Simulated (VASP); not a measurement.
# Ga2S3 (Cc) in VASP: single point with r2SCAN

Aim: the single point of Ga2S3 with r2SCAN.

All numbers are computed with VASP 6.6.1; they aren't measurements. Logs are shortened: lines on timing, memory, paths and dates and some standing lists are left out, and cuts for length are marked.

### 1 The cell of the first run

The structure is monoclinic, space group Cc (No. 9). Conventional cell: a = 11.107 Å, b = 6.395 Å, c = 7.021 Å, α = 90.00°, β = 121.17°, γ = 90.00°. Within 2.9 Å of Ga (site symmetry 1) lie 4 S at 2.19 to 2.33 Å. Within 2.9 Å of Ga (site symmetry 1) lie 4 S at 2.20 to 2.32 Å. S (site symmetry 1) has 2 Ga at 2.19 to 2.20 Å within 2.9 Å. S (site symmetry 1) has 3 Ga at 2.31 to 2.32 Å within 3.1 Å. Within 3.0 Å of S (site symmetry 1) lie 3 Ga at 2.31 to 2.33 Å.

### 2 Single point, r2SCAN

File POSCAR:

```
Ga2S3
1.0
    5.5535000000     -3.1975000000      0.0000000000
    5.5535000000      3.1975000000      0.0000000000
   -3.6339226554      0.0000000000      6.0074160114
Ga S
4 6
Direct
    0.6397900000      0.4444700000      0.1251200000
    0.4444700000      0.6397900000      0.6251200000
    0.2682000000      0.1323200000      0.1155900000
    0.1323200000      0.2682000000      0.6155900000
    0.9089000000      0.0811000000      0.9838000000
    0.0811000000      0.9089000000      0.4838000000
    0.4303000000      0.2453000000      0.4999000000
    0.2453000000      0.4303000000      0.9999000000
    0.5901000000      0.7581000000      0.0084000000
    0.7581000000      0.5901000000      0.5084000000
```

File INCAR.step1:

```
PREC     = Accurate       # precision mode
ENCUT    = 550            # plane-wave cutoff, eV
ISMEAR   = 0              # smearing method
SIGMA    = 0.1            # smearing width, eV
LREAL    = F              # projectors in reciprocal space
LASPH    = T              # aspherical terms in the spheres
NELM     = 120            # most SCF steps
NBANDS   = 55             # bands
GGA      = PE             # functional
ALGO     = Normal         # electronic algorithm
EDIFF    = 1E-5           # SCF threshold, eV
LWAVE    = T              # write WAVECAR
LCHARG   = F              # write CHGCAR
GGA_COMPAT= F
```

File INCAR.step2:

```
PREC     = Accurate       # precision mode
ENCUT    = 550            # plane-wave cutoff, eV
EDIFF    = 1E-6           # SCF threshold, eV
ISMEAR   = 0              # smearing method
SIGMA    = 0.1            # smearing width, eV
LREAL    = F              # projectors in reciprocal space
LASPH    = T              # aspherical terms in the spheres
NELM     = 120            # most SCF steps
ALGO     = Normal         # electronic algorithm
ISIF     = 2              # what is computed and relaxed
LWAVE    = F              # write WAVECAR
LCHARG   = F              # write CHGCAR
METAGGA  = R2SCAN         # meta-GGA
LMIXTAU  = T            
NBANDS   = 55             # bands
ISTART   = 1            
GGA_COMPAT= F
```

File KPOINTS:

```
regular mesh
0
Gamma
  4 4 4
```

Potentials or basis: VASP PAW PBE potentials, release 64 (Ga_d, S).

Started as:

```console
cat potpaw_PBE.64/Ga_d/POTCAR potpaw_PBE.64/S/POTCAR > POTCAR
cp INCAR.step1 INCAR
mpirun -np 1 vasp_std > vasp.out
cp INCAR.step2 INCAR
mpirun -np 1 vasp_std > vasp.out
```

OUTCAR:

```text
PREC = Accurate
   ENCUT = 550
   EDIFF = 1E-6
   ISMEAR = 0
   LREAL = F
   LASPH = T
   NELM = 120
   ISIF = 2
   METAGGA = R2SCAN
   ISTART = 1

 ion  position               nearest neighbor table
   1  0.640  0.444  0.125-   5 2.19  10 2.31   8 2.31   9 2.33
   2  0.444  0.640  0.625-   6 2.19   9 2.31   7 2.31  10 2.33
   3  0.268  0.132  0.116-   5 2.20   8 2.31   7 2.32   9 2.32
   4  0.132  0.268  0.616-   6 2.20   7 2.31   8 2.32  10 2.32
   5  0.909  0.081  0.984-   1 2.19   3 2.20
   6  0.081  0.909  0.484-   2 2.19   4 2.20
   7  0.430  0.245  0.500-   4 2.31   2 2.31   3 2.32
   8  0.245  0.430  1.000-   3 2.31   1 2.31   4 2.32
   9  0.590  0.758  0.008-   2 2.31   3 2.32   1 2.33
  10  0.758  0.590  0.508-   1 2.31   4 2.32   2 2.33

  LATTYP: Found a base centered monoclinic cell.
 ALAT       =    11.1070000000
 B/A-ratio  =     0.5757630323
 C/A-ratio  =     0.6321238858
 COS(beta)  =    -0.5175790707

  Lattice vectors:

 A1 = (   5.5535000000,  -3.1975000000,   0.0000000000)
 A2 = (   5.5535000000,   3.1975000000,   0.0000000000)
 A3 = (  -3.6339226554,   0.0000000000,   6.0074160114)

Analysis of symmetry for initial positions (statically):
=====================================================================
 Subroutine PRICEL returns:
 Original cell was already a primitive cell.

 Routine SETGRP: Setting up the symmetry group for a
 base centered monoclinic supercell.

 Subroutine GETGRP returns: Found  2 space group operations
 (whereof  1 operations were pure point group operations)
 out of a pool of  4 trial point group operations.

The static configuration has the point symmetry C_1 .
 The point group associated with its full space group is C_1h.

Analysis of symmetry for dynamics (positions and initial velocities):
=====================================================================
 Subroutine PRICEL returns:
 Original cell was already a primitive cell.

 Routine SETGRP: Setting up the symmetry group for a
 base centered monoclinic supercell.

 Subroutine GETGRP returns: Found  2 space group operations
 (whereof  1 operations were pure point group operations)
 out of a pool of  4 trial point group operations.

The dynamic configuration has the point symmetry C_1 .
 The point group associated with its full space group is C_1h.

 Subroutine INISYM returns: Found  2 space group operations
 (whereof  1 operations are pure point group operations),
 and found     1 'primitive' translations

----------------------------------------------------------------------------------------

                                     Primitive cell

  volume of cell :     213.3512

  direct lattice vectors                    reciprocal lattice vectors
     5.553500000 -3.197500000  0.000000000     0.090033312 -0.156372166  0.054461701
     5.553500000  3.197500000  0.000000000     0.090033312  0.156372166  0.054461701
    -3.633922655  0.000000000  6.007416011     0.000000000  0.000000000  0.166460921

  length of vectors
     6.408226627  6.408226627  7.021000000     0.188478987  0.188478987  0.166460921

  position of ions in fractional coordinates (direct lattice)
     0.639790000  0.444470000  0.125120000
     0.444470000  0.639790000  0.625120000
     0.268200000  0.132320000  0.115590000
     0.132320000  0.268200000  0.615590000
     0.908900000  0.081100000  0.983800000
     0.081100000  0.908900000  0.483800000
     0.430300000  0.245300000  0.499900000
     0.245300000  0.430300000  0.999900000
     0.590100000  0.758100000  0.008400000
     0.758100000  0.590100000  0.508400000

  ion indices of the primitive-cell ions
   primitive index   ion index
                 1           1
                 2           2
                 3           3
                 4           4
                 5           5
                 6           6
                 7           7
                 8           8
                 9           9
                10          10

----------------------------------------------------------------------------------------

 KPOINTS: regular mesh

Automatic generation of k-mesh.
 Grid dimensions read from file:
 generate k-points for:    4    4    4

 Generating k-lattice:

  Cartesian coordinates                     Fractional coordinates (reciprocal lattice)
     0.022508328 -0.039093041  0.013615425     0.250000000  0.000000000  0.000000000
     0.022508328  0.039093041  0.013615425     0.000000000  0.250000000  0.000000000
     0.000000000  0.000000000  0.041615230     0.000000000  0.000000000  0.250000000

  Length of vectors
     0.047119747  0.047119747  0.041615230

  Shift w.r.t. Gamma in fractional coordinates (k-lattice)
     0.000000000  0.000000000  0.000000000

 Subroutine IBZKPT returns following result:
 ===========================================

 Found     24 irreducible k-points:

 Following reciprocal coordinates:
            Coordinates               Weight
  0.000000  0.000000  0.000000      1.000000
  0.250000  0.000000  0.000000      4.000000
  0.500000  0.000000  0.000000      2.000000
  0.250000  0.250000  0.000000      2.000000
  0.500000  0.250000  0.000000      4.000000
 -0.250000  0.250000  0.000000      2.000000
[... 16 lines left out ...]
 -0.250000  0.250000  0.500000      2.000000
  0.500000  0.500000  0.500000      1.000000
   k-points           NKPTS =     24   k-points in BZ     NKDIM =     24   number of bands    NBANDS=     55
   number of dos      NEDOS =    301   number of ions     NIONS =     10
   total plane-waves  NPLWV = 135000
   dimension x,y,z NGX =    50 NGY =   50 NGZ =   54
   dimension x,y,z NGXF=   100 NGYF=  100 NGZF=  108
   ions per type =               4   6
   NGX,Y,Z   is equivalent  to a cutoff of  12.97, 12.97, 12.79 a.u.
   NGXF,Y,Z  is equivalent  to a cutoff of  25.94, 25.94, 25.57 a.u.
 SYSTEM =  unknown system
   PREC   = accura    normal or accurate (medium, high low for compatibility)
   ISTART =      1    job   : 0-new  1-cont  2-samecut
   ICHARG =      0    charge: 1-file 2-atom 10-const
   ISPIN  =      1    spin polarized calculation?
   LNONCOLLINEAR =      F non collinear calculations
   LSORBIT =      F    spin-orbit coupling
   LASPH  =      T    aspherical Exc in radial PAW
   ENCUT  =  550.0 eV  40.42 Ry    6.36 a.u.  12.25 12.25 13.43*2*pi/ulx,y,z
   NELM   =    120;   NELMIN=  2; NELMDL=  0     # of ELM steps
   EDIFF  = 0.1E-05   stopping-criterion for ELM
   LREAL  =      F    real-space projection
   EDIFFG = 0.1E-04   stopping-criterion for IOM
   NSW    =      0    number of steps for IOM
   IBRION =     -1    ionic relax: 0-MD 1-quasi-New 2-CG
   NFREE  =      0    steps in history (QN), initial steepest desc. (CG)
   ISIF   =      2    stress and relaxation
   ISYM   =      2    0-nonsym 1-usesym 2-fastsym
   POTIM  = 0.5000    time-step for ionic-motion
   TEBEG  =    0.0;   TEEND  =   0.0 temperature during run
   PSTRESS=    0.0 pullay stress
   NELECT =      88.0000    total number of electrons
   NUPDOWN=      -1.0000    fix difference up-down
   EMIN   =  10.00;   EMAX   =-10.00  energy-range for DOS
   EFERMI =   0.00;   METHOD = LEGACY
   ISMEAR =     0;   SIGMA  =   0.10  broadening in eV -4-tet -1-fermi 0-gaus
   EFERMI_NEDOS =   21; number of points for ismear=-14 and -15
   IALGO  =     38    algorithm
   IMIX   =      4    mixing-type and parameters
     AMIX     =   0.40;   BMIX     =  1.00
     AMIX_MAG =   1.60;   BMIX_MAG =  1.00
  volume/ion in A,a.u.               =      21.34       143.98
  Fermi-wavevector in a.u.,A,eV,Ry     =   1.218627  2.302871 20.205348  1.485051
  Thomas-Fermi vector in A             =   2.353907
   LORBIT       =      0    0 simple, 1 ext, 2 COOP (PROOUT), +10 PAW based schemes
   METAGGA = R2SCAN    functional components
   LHFCALC =     F    Hartree Fock is set to
   AEXX    =    0.0000 exact exchange contribution
   IVDW    =     0    specifies the selected vdW correction
   LEPSILON=     F    determine dielectric tensor
   LRPA    =     F    only Hartree local field effects (RPA)
 non-spin polarized calculation
 Gauss-broadening in eV      SIGMA  =   0.10
  energy-cutoff  :      550.00
  volume of cell :      213.35
 maximum number of plane-waves:      6277
 NGX is ok and might be reduce to    50
   NGX = 25   NGY = 25   NGZ = 27

 number of electron      88.0000004 magnetization

 Free energy of the ion-electron system (eV)
  ---------------------------------------------------
  ext. energy  EPLUGINS =         0.00000000
  ---------------------------------------------------
  free energy    TOTEN  =      -101.91198838 eV

  energy without entropy =     -101.91198838  energy(sigma->0) =     -101.91198838

 E-fermi :   3.7982     XC(G=0): -10.1021

 val. band max:        3.3333062059   @ k =   0.0000   0.0000   0.0000
 cond. band min:       5.7271177999   @ k =   0.0000   0.0000   0.0000
 fundamental gap:      2.3938115941
 Fermi energy:         3.7981899505

 k-point     1 :       0.0000    0.0000    0.0000
  band No.  band energies     occupation
      1     -12.1839      2.00000
      2     -12.1545      2.00000
      3     -12.1513      2.00000
      4     -12.0980      2.00000
      5     -12.0426      2.00000
      6     -11.8556      2.00000
[... 47 lines left out ...]
     54       9.6989      0.00000
     55      10.2417      0.00000

 k-point     2 :       0.2500    0.0000    0.0000
  band No.  band energies     occupation
      1     -12.1833      2.00000
      2     -12.1693      2.00000
      3     -12.1308      2.00000
      4     -12.0940      2.00000
      5     -12.0495      2.00000
      6     -11.9270      2.00000
[... 47 lines left out ...]
     54       9.5828      0.00000
     55      10.0040      0.00000
[... 1216 lines left out ...]
     54       9.3650      0.00000
     55      10.1065      0.00000

 k-point    24 :       0.5000    0.5000    0.5000
  band No.  band energies     occupation
      1     -12.1718      2.00000
      2     -12.1718      2.00000
      3     -12.1101      2.00000
      4     -12.1101      2.00000
      5     -12.0281      2.00000
      6     -12.0281      2.00000
[... 47 lines left out ...]
     54       9.0223      0.00000
     55      10.2138      0.00000

------------------------ aborting loop because EDIFF is reached ----------------------------------------

  FORCE on cell =-STRESS in cart. coord.  units (eV):
  Direction    XX          YY          ZZ          XY          YZ          ZX
  --------------------------------------------------------------------------------------
  -------------------------------------------------------------------------------------
  Total        1.2703001      1.5412169      1.6679560      0.0000000      0.0000000      0.0780761
  in kB        9.5394180     11.5738888     12.5256460      0.0000000      0.0000000      0.5863185
  external PRESSURE =      11.2129843 kB  Pullay stress =       0.0000000 kB

 VOLUME and BASIS-vectors are now :
 -----------------------------------------------------------------------------
  energy-cutoff  :      550.00
  volume of cell :      213.35
      direct lattice vectors                 reciprocal lattice vectors
     5.553500000 -3.197500000  0.000000000     0.090033312 -0.156372166  0.054461701
     5.553500000  3.197500000  0.000000000     0.090033312  0.156372166  0.054461701
    -3.633922655  0.000000000  6.007416011     0.000000000  0.000000000  0.166460921

 POSITION                                       TOTAL-FORCE (eV/Angst)
 -----------------------------------------------------------------------------------
      5.56676     -0.62454      0.75165        -0.005489      0.045183     -0.014325
      3.74980      0.62454      3.75536        -0.005489     -0.045183     -0.014325
      1.80424     -0.43448      0.69440         0.005028      0.022808     -0.016421
     -0.01272      0.43448      3.69811         0.005028     -0.022808     -0.016421
      1.92291     -2.64689      5.91010         0.020154     -0.044050     -0.018244
      3.73987      2.64689      2.90639         0.020154      0.044050     -0.018244
      1.93535     -0.59154      3.00311        -0.002637     -0.000182      0.026814
      0.11839      0.59154      6.00682        -0.002637      0.000182      0.026814
      7.45670      0.53718      0.05046        -0.017056     -0.017606      0.022176
      5.63974     -0.53718      3.05417        -0.017056      0.017606      0.022176
 -----------------------------------------------------------------------------------
    total drift:                                0.008297      0.000000     -0.010752

  FREE ENERGIE OF THE ION-ELECTRON SYSTEM (eV)
  ---------------------------------------------------
  free  energy   TOTEN  =      -101.9119883846 eV

  energy  without entropy=     -101.9119883846  energy(sigma->0) =     -101.91198838
```

It took 30 min on 1 thread of Intel Xeon Platinum 8259CL at 2.50GHz (Skylake/Cascade Lake), shared host; peak memory 0.51 GiB.

Results:

| Property | Result |
| --- | --- |
| Free energy | -101.9120 eV |
| Pressure | 1.1 GPa |
| Largest force | 0.052 eV/Å |
| Band gap on the k mesh | 2.39 eV, direct |

Forces on the atoms (eV/Å):
```
Ga  -0.005  0.045 -0.014
Ga  -0.005 -0.045 -0.014
Ga   0.005  0.023 -0.016
Ga   0.005 -0.023 -0.016
S    0.020 -0.044 -0.018
S    0.020  0.044 -0.018
S   -0.003  0.000  0.027
S   -0.003  0.000  0.027
S   -0.017 -0.018  0.022
S   -0.017  0.018  0.022
```

Caveat: the PAW data sets were made with another functional, which shifts forces and pressure a little. r2SCAN opens gaps a little over a GGA but as a rule still falls short of measured ones.
